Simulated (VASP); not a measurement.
The system is Co.

```
Co
1.0
     2.28685    0.00000    0.00000
     0.00000    2.28685    0.00000
     0.00000    0.00000    2.28685
Co
1
Cartesian
  0.0000 0.0000 0.0000
```

* Program: VASP 6.6.1
* Task: relaxation of cell and atoms
* Functional: PBEsol
* Potentials or basis: VASP PAW PBE potentials, release 64 (Co)
* Cutoff: 600 eV
* k mesh: 14 × 14 × 14
* Occupations: fermi-dirac, width 0.1 eV
* Spin: no spin polarisation

At the start: pressure -9.9 GPa; volume 11.96 Å³/atom.

Q: How do energy, volume and symmetry change on relaxing?

A: Over 3 steps the energy falls by 20.5 meV/atom and the volume is 11.33 Å³/atom (-5.2 %); space group Pm-3m (No. 221, to 0.05 Å).

Step by step:
```csv
step,energy change (eV),largest force (eV/Å),pressure (GPa),volume (Å³)
1,0.0000,0.0000,-9.86,11.96
2,0.0021,0.0000,12.75,10.73
3,-0.0205,0.0000,-0.08,11.33
```

Final structure:
```xyz
1
Lattice="2.2462 0.0000 0.0000 0.0000 2.2462 0.0000 0.0000 0.0000 2.2462" Properties=species:S:1:pos:R:3 pbc="T T T"
Co    0.0000    0.0000    0.0000
```

Caveat: the PAW data sets were made with another functional, which shifts forces and pressure a little; the run has no spin polarisation.

The PBEsol cell relaxation behind this took 40 s of wall time on one MPI rank of AMD EPYC 7R13. Launch command: `mpirun -np 1 vasp_std > vasp.out`. The host was shared, so the time is rough.
